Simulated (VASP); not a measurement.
Input of a VASP 6.6.1 run:

Contents of INCAR:

```
SYSTEM = YMn3
  ALGO = Normal
  EDIFF = 1E-7
  ENCUT = 520
  GGA = PE
  ISIF = 2
  ISMEAR = 0
  LASPH = .True.
  LCHARG = .False.
  LREAL = .False.
  LWAVE = .False.
  NBANDS = 33
  NELM = 100
  PREC = Accurate
  SIGMA = 0.1
```

KPOINTS

```
k-points
0
Gamma
  10 10 10
  0 0 0
```

The input POSCAR:

```
YMn3
1.0
    3.8901605809      0.0000000000      0.0000000000
    0.0000000000      3.8901605809      0.0000000000
    0.0000000000      0.0000000000      3.8901605809
Mn Y
3 1
Direct
    0.0000000000      0.5000000000      0.5000000000
    0.5000000000      0.0000000000      0.5000000000
    0.5000000000      0.5000000000      0.0000000000
    0.0000000000      0.0000000000      0.0000000000
```

Potentials or basis: VASP PAW PBE potentials, release 64 (Mn_pv, Y_sv).

Launch:

```bash
$ cat potpaw_PBE.64/Mn_pv/POTCAR potpaw_PBE.64/Y_sv/POTCAR > POTCAR
$ mpirun -np 1 vasp_std > vasp.out
```

Q: What does it give for the band gap on the k mesh?

A: Zero (bands 25 and 26 overlap by 0.93 eV).

Q: Estimate the pressure.

A: -0.1 GPa.

Caveat: the run has no spin polarisation. Spin polarisation is off, so any magnetic state and its effect on volume and gap are missing.

The PBE single point behind this (4 atoms in its input) needed 50 s of wall time on one MPI rank of Intel Xeon 6975P-C (Granite Rapids). The host was shared with other jobs.
